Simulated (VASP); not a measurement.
Wanted: the native input for a VASP 6.6.1 run.

```yaml
Task: single point
Functional: PBE
Potentials_or_basis: VASP PAW PBE potentials, release 64 (Mg, O)
Cutoff: 600 eV
k_mesh: 2 × 2 × 2, shifted
Occupations: gaussian, width 0.02 eV
Spin: no spin polarisation
Dipole_correction: no
Further_INCAR_settings: LREAL = Auto; ALGO = Normal; EDIFF = 1e-06; NBANDS = 86
```

The structure of MgO lies in POSCAR:

```
MgO
1.0
   -4.2535896552     -4.2535896552      4.2535896552
    4.2535896552      4.2535896552      4.2535896552
   -4.2535896552      4.2535896552     -4.2535896552
Mg O
16 16
Direct
    0.7483095706      0.4978788282      0.7488441261
   -0.0013907190      0.4978916053      0.4989522980
    0.7485979520      0.7478699065      0.4989654679
    0.2484801548      0.4979225843      0.2489388541
   -0.0016185797      0.7478888890      0.2489583354
    0.7483911338     -0.0022132566      0.2487355540
    0.4983236131      0.4979567981     -0.0010991962
    0.2482217022      0.7477522721     -0.0012716339
   -0.0013623259     -0.0019546573     -0.0009374355
    0.7484969000      0.2480101332     -0.0012055207
    0.4986566982      0.7481641034      0.7489084468
    0.2486071458     -0.0020477082      0.7489519774
   -0.0016981711      0.2477414365      0.7487446426
    0.4983842092     -0.0021688553      0.4986046110
    0.2484876276      0.2479487795      0.4989510112
    0.4985598502      0.2479573907      0.2488594565
   -0.0019071069      0.4975935004     -0.0012275716
    0.2481978177      0.4978353272      0.7488213001
   -0.0017859219      0.7477697417      0.7488579537
    0.4982148120      0.4977488620      0.4989471935
    0.2480667857      0.7477294916      0.4987217692
   -0.0018319393     -0.0021518313      0.4988645218
    0.7481921455      0.4978170113      0.2489879493
    0.4980815725      0.7476721199      0.2487850604
    0.2481604726     -0.0022580369      0.2487981118
   -0.0017869036      0.2477863295      0.2488763936
    0.7482236094      0.7477730620     -0.0010491337
    0.4982202766     -0.0022250153     -0.0011812261
    0.2481807627      0.2477271635     -0.0011413135
    0.7480506785     -0.0024029004      0.7488063635
    0.4981673137      0.2477608370      0.7489138241
    0.7481179386      0.2476934632      0.4988491092
```

These files were run (other wordings do the same):

INCAR

```
SYSTEM = MgO
PREC = Accurate ; ENCUT = 600
EDIFF = 1E-6 ; ISMEAR = 0
SIGMA = 0.02 ; LREAL = Auto
LASPH = .True. ; NELM = 120
ALGO = Normal ; ISIF = 2
LWAVE = .False. ; LCHARG = .False.
GGA = PE ; NBANDS = 86
GGA_COMPAT = .False.
```

KPOINTS

```
Automatic mesh
0
Gamma
  2 2 2
  0.5 0.5 0.5
```

Potentials or basis: VASP PAW PBE potentials, release 64 (Mg, O).

Command:

```console
$ cat potpaw_PBE.64/Mg/POTCAR potpaw_PBE.64/O/POTCAR > POTCAR
$ mpirun -np 1 vasp_std > vasp.out
```

Results of the run:

- Pressure: -0.9 GPa
- Largest force: 0.022 eV/Å
- Band gap on the k mesh: 5.88 eV

Caveat: a shifted mesh leaves out Γ, where band edges can lie.

It took 4.1 min on 1 thread of Oxide Virtual Turin-like Processor, on a shared host, peak memory 0.47 GiB.
